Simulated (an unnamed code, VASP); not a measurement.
# One calculation of C, two programs

File INCAR:

```
SYSTEM = C
ALGO = Normal
EDIFF = 1E-7
EDIFFG = -0.04
ENCUT = 1300
GGA = PE
GGA_COMPAT = .False.
IBRION = 2
ISIF = 3
ISMEAR = 0
LASPH = .True.
LCHARG = .False.
LREAL = .False.
LWAVE = .False.
NELM = 120
NELMIN = 4
NSW = 90
PREC = Accurate
SIGMA = 0.1
```

Contents of KPOINTS:

```
k-points
0
Gamma
  10 8 10
  0 0 0
```

The input POSCAR:

```
C
1.0
    1.7966886300      0.0000000000      0.0000000000
    0.0000000000      2.2282488500      0.0000000000
    0.0000000000      0.0000000000      1.8262882000
C
2
Direct
    0.5000000000      0.0000000000      0.8156311700
    0.0000000000      0.5000000000      0.1843688300
```

Input for the unnamed code:

```yaml
crystal:
  lattice:
    - [1.79668863, 0.0, 0.0]
    - [0.0, 2.22824885, 0.0]
    - [0.0, 0.0, 1.8262882]
  atoms:
    - { symbol: C, position: [0.5, 0.0, 0.81563117] }
    - { symbol: C, position: [0.0, 0.5, 0.18436883] }
basis:
  ecutwfc: 420
kpoints:
  mp_grid: { grid: [10, 8, 10] }
hamiltonian:
  xc: pbe
scf:
  occupations: { method: gaussian, width: 0.1 }
  lower_state_search: "off"
output:
  forces: true
  stress: true
  eigenvalues: true
relax:
  adjacent_minimum: "off"
  f_tol: 0.04
  max_steps: 70
  cell: { stress_tol: 0.4 }
```

Alike in both runs: task relaxation of cell and atoms; functional PBE; k mesh 10 × 8 × 10; occupations gaussian, width 0.1 eV; no spin polarisation.

```csv
,VASP,unnamed code
version,VASP 6.6.1,unnamed code
potentials or method,"VASP PAW PBE potentials, release 64 (C_h), cutoff 1300 eV","scalar-relativistic, plane waves, PAW"
valence electrons in the cell,8,8
```

The unnamed code gave:

```
gap on the k mesh at the Fermi level, each at its own relaxed structure (eV)  : none
relaxed volume (Å³/atom)                                                      : 5.73
relaxed length of the cell vector where the two differ most in proportion (Å) : 2.013
```

Question: Which values does VASP return?

Answer: gap on the k mesh at the Fermi level, each at its own relaxed structure (eV): none; relaxed volume (Å³/atom): 7.52; relaxed length of the cell vector where the two differ most in proportion (Å): 2.849.

A gap of «none» marks a metal or a gap that the smearing closes. One of these differences is far larger than is usual between the two programs; its cause wasn't traced.

Noted on VASP's run: the volume moved by over 15 %.

Cost of the runs:

- unnamed code: 29 s of wall time on 1 thread of an Arm Neoverse V1, started by `dft run input.yaml --threads 1 --pin off --max-ram 2560MiB --backend cpu --events-out ev --progress --plain --runs-dir out`.

Each run was timed once on a shared host, so it is rough. The unnamed code's time covers its whole relaxation, of 18 steps. The unnamed code was a development build. These times show the scale of the cost.
